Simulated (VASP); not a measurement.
Write the native input for VASP 6.6.1 that does the following.

| Quantity | Value |
| --- | --- |
| Task | single point |
| Functional | r2SCAN |
| Potentials or basis | VASP PAW PBE potentials, release 64 (Os_sv_GW) |
| Cutoff | 620 eV |
| k mesh | 11 × 11 × 6 |
| Occupations | fermi-dirac, width 0.1 eV |
| Spin | no spin polarisation |
| Dipole correction | no |
| Further INCAR settings | ALGO = Normal; EDIFF = 1e-06; NBANDS = 23 |

The system is Os.

```xyz
2
Lattice="2.7394 0.0000 0.0000 -1.3697 2.3724 0.0000 0.0000 0.0000 4.3138" Properties=species:S:1:pos:R:3 pbc="T T T"
Os    0.0000    1.5816    1.0785
Os    1.3697    0.7908    3.2354
```

One way to write it, as run:

POSCAR

```
Os
1.0
    2.7393806551      0.0000000000      0.0000000000
   -1.3696903275      2.3723732379      0.0000000000
    0.0000000000      0.0000000000      4.3138178725
Os
2
Direct
    0.3333333333      0.6666666667      0.2500000000
    0.6666666667      0.3333333333      0.7500000000
```

INCAR.step1

```
SYSTEM = Os
PREC = Accurate
ENCUT = 620
ISMEAR = -1
SIGMA = 0.1
LREAL = .FALSE.
LASPH = .TRUE.
NELM = 120
NBANDS = 23
GGA = PE
ALGO = Normal
EDIFF = 1E-5
LWAVE = .TRUE.
LCHARG = .FALSE.
GGA_COMPAT = .FALSE.
```

INCAR.step2

```
SYSTEM = Os
PREC = Accurate
ENCUT = 620
EDIFF = 1E-6
ISMEAR = -1
SIGMA = 0.1
LREAL = .FALSE.
LASPH = .TRUE.
NELM = 120
ALGO = Normal
ISIF = 2
LWAVE = .FALSE.
LCHARG = .FALSE.
METAGGA = R2SCAN
LMIXTAU = .TRUE.
NBANDS = 23
ISTART = 1
GGA_COMPAT = .FALSE.
```

KPOINTS

```
regular mesh
0
G
  11 11 6
  0 0 0
```

Potentials or basis: VASP PAW PBE potentials, release 64 (Os_sv_GW).

Run with:

```console
$ cat potpaw_PBE.64/Os_sv_GW/POTCAR > POTCAR
$ cp INCAR.step1 INCAR
$ mpirun -np 1 vasp_std > vasp.out
$ cp INCAR.step2 INCAR
$ mpirun -np 1 vasp_std > vasp.out
```

Results of the run:

```
Pressure               : -0.6 GPa
Band gap on the k mesh : zero (bands 16 and 17 overlap by 4.07 eV)
```

Caveat: the PAW data sets were made with another functional, which shifts forces and pressure a little; spin-orbit coupling is left out, which moves the levels of the heavy elements.

It took 73 s on 1 thread of Intel(R) Xeon(R) 6975P-C (Granite Rapids) (shared host), peak memory 0.19 GiB.
